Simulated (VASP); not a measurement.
Set up this calculation in VASP 6.6.1, as the native input.

```yaml
Task: single point
Functional: r2SCAN
Potentials_or_basis: VASP PAW PBE potentials, release 64 (Mo_sv, S)
Cutoff: 520 eV
k_mesh: 10 × 10 × 10
Occupations: fermi-dirac, width 0.05 eV
Spin: no spin polarisation
Dipole_correction: no
Further_INCAR_settings: ALGO = Normal; EDIFF = 1e-06; NBANDS = 20
```

MoS2:

```
Mo S
1.0
     1.59251    0.91943    6.49570
    -1.59251    0.91943    6.49570
     0.00000   -1.83887    6.49570
Mo S
1 2
Direct
  0.00011 0.00011 0.00011
  0.41311 0.41311 0.41311
  0.25379 0.25379 0.25379
```

One way to write it, as run:

POSCAR

```
MoS2
1.0
    1.5925061948      0.9194338803      6.4957023358
   -1.5925061948      0.9194338803      6.4957023358
    0.0000000000     -1.8388677605      6.4957023358
Mo S
1 2
Direct
    0.0001072316      0.0001072316      0.0001072316
    0.4131073818      0.4131073818      0.4131073818
    0.2537853867      0.2537853867      0.2537853867
```

INCAR.step1

```
ALGO = Normal
EDIFF = 1E-4
ENCUT = 520
GGA = PE
ISMEAR = -1
LASPH = True
LCHARG = False
LREAL = False
LWAVE = True
NBANDS = 20
NELM = 100
PREC = Accurate
SIGMA = 0.05
```

INCAR.step2

```
ALGO = Normal
EDIFF = 1E-6
ENCUT = 520
ISIF = 2
ISMEAR = -1
ISTART = 1
LASPH = True
LCHARG = True
LELF = True
LMIXTAU = True
LREAL = False
LVHAR = True
LWAVE = False
METAGGA = R2SCAN
NBANDS = 20
NELM = 100
PREC = Accurate
SIGMA = 0.05
```

KPOINTS

```
k-points
0
Gamma
  10 10 10
```

Potentials or basis: VASP PAW PBE potentials, release 64 (Mo_sv, S).

Launch:

```sh
$ cat potpaw_PBE.64/Mo_sv/POTCAR potpaw_PBE.64/S/POTCAR > POTCAR
$ cp INCAR.step1 INCAR
$ mpirun -np 1 vasp_std > vasp.out
$ cp INCAR.step2 INCAR
$ mpirun -np 1 vasp_std > vasp.out
```

It gave:

```yaml
Pressure: 0.0 GPa
Band_gap_on_the_k_mesh: 1.29 eV (least direct gap 2.02 eV)
```

Caveat: the PAW data sets were made with another functional, which shifts forces and pressure a little.

It took 33 min on 1 thread of Intel(R) Xeon(R) Platinum 8259CL CPU @ 2.50GHz (Skylake/Cascade Lake) (shared host), peak memory 0.46 GiB.
